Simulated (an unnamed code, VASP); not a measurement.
Two plane-wave programs on HfBiO6

The input INCAR:

```
ALGO = Normal
EDIFF = 1E-6
EDIFFG = -0.08
ENCUT = 600
GGA = PE
IBRION = 2
ISIF = 3
ISMEAR = 0
LASPH = True
LCHARG = False
LREAL = False
LWAVE = False
NELM = 100
NSW = 36
PREC = Accurate
SIGMA = 0.2
```

Contents of KPOINTS:

```
k-points
0
Gamma
  6 6 2
```

The input POSCAR:

```
HfBiO6
1.0
    3.3000000000      0.0000000000      0.0000000000
   -1.6500000000      2.8578838300      0.0000000000
    0.0000000000      0.0000000000     12.2000000000
Hf Bi O
1 1 6
Direct
    0.0000000000      0.0000000000      0.0000000000
    0.0000000000      0.0000000000      0.3810000000
    0.3333333300      0.6666666700      0.4670000000
    0.6666666700      0.3333333300      0.2950000000
    0.0000000000      0.0000000000      0.6400000000
    0.0000000000      0.0000000000      0.7460000000
    0.3333333300      0.6666666700      0.0820000000
    0.6666666700      0.3333333300      0.9180000000
```

Input for the unnamed code:

```yaml
crystal:
  lattice:
    - [3.3, 0.0, 0.0]
    - [-1.65, 2.85788383, 0.0]
    - [0.0, 0.0, 12.2]
  atoms:
    - { symbol: Hf, position: [0.0, 0.0, 0.0] }
    - { symbol: Bi, position: [0.0, 0.0, 0.381] }
    - { symbol: O, position: [0.33333333, 0.66666667, 0.467] }
    - { symbol: O, position: [0.66666667, 0.33333333, 0.295] }
    - { symbol: O, position: [0.0, 0.0, 0.64] }
    - { symbol: O, position: [0.0, 0.0, 0.746] }
    - { symbol: O, position: [0.33333333, 0.66666667, 0.082] }
    - { symbol: O, position: [0.66666667, 0.33333333, 0.918] }
basis:
  ecutwfc: 420
kpoints:
  mp_grid: { grid: [6, 6, 2] }
hamiltonian:
  xc: pbe
scf:
  occupations: { method: gaussian, width: 0.2 }
  lower_state_search: "off"
output:
  forces: true
  stress: true
  eigenvalues: true
relax:
  adjacent_minimum: "off"
  f_tol: 0.08
  max_steps: 16
  cell: { stress_tol: 0.8 }
```

Alike in both runs: task relaxation of cell and atoms; functional PBE; k mesh 6 × 6 × 2; occupations gaussian, width 0.2 eV; no spin polarisation.

```csv
,VASP,unnamed code
version,VASP 6.6.1,unnamed code
potentials or method,"VASP PAW PBE potentials, release 64 (Hf_pv, Bi_d, O), cutoff 600 eV","scalar-relativistic, plane waves, PAW"
valence electrons in the cell,61,77
```

|  | VASP | unnamed code | unnamed code less VASP |
| --- | --- | --- | --- |
| gap on the k mesh at the Fermi level, each at its own relaxed structure (eV) | none | none | - |
| relaxed volume (Å³/atom) | 16.96 | 16.97 | +0.016 |
| relaxed length of the cell vector where the two differ most in proportion (Å) | 13.882 | 13.843 | -0.0385 |

A gap of «none» marks a metal or a gap that the smearing closes. VASP's potentials hold 61 valence electrons a cell and the unnamed code's 77, so a difference there can come from the potentials and not from the codes.

The k mesh is coarse, so the values compare programs but aren't converged. Neither program's run includes spin-orbit coupling. Noted on VASP's run: the volume moved by over 15 %.

Run times:

- unnamed code: 66 s of wall time on 1 thread of an Intel Xeon 6975P-C (Granite Rapids), started by `dft run input.yaml --threads 1 --pin off --max-ram 2560MiB --backend cpu --events-out ev --progress --plain --runs-dir out`.

Each time is that of a single run on a host shared with other jobs, which can slow it. The unnamed code's time covers its whole relaxation, of 13 steps. The unnamed code was a development build.
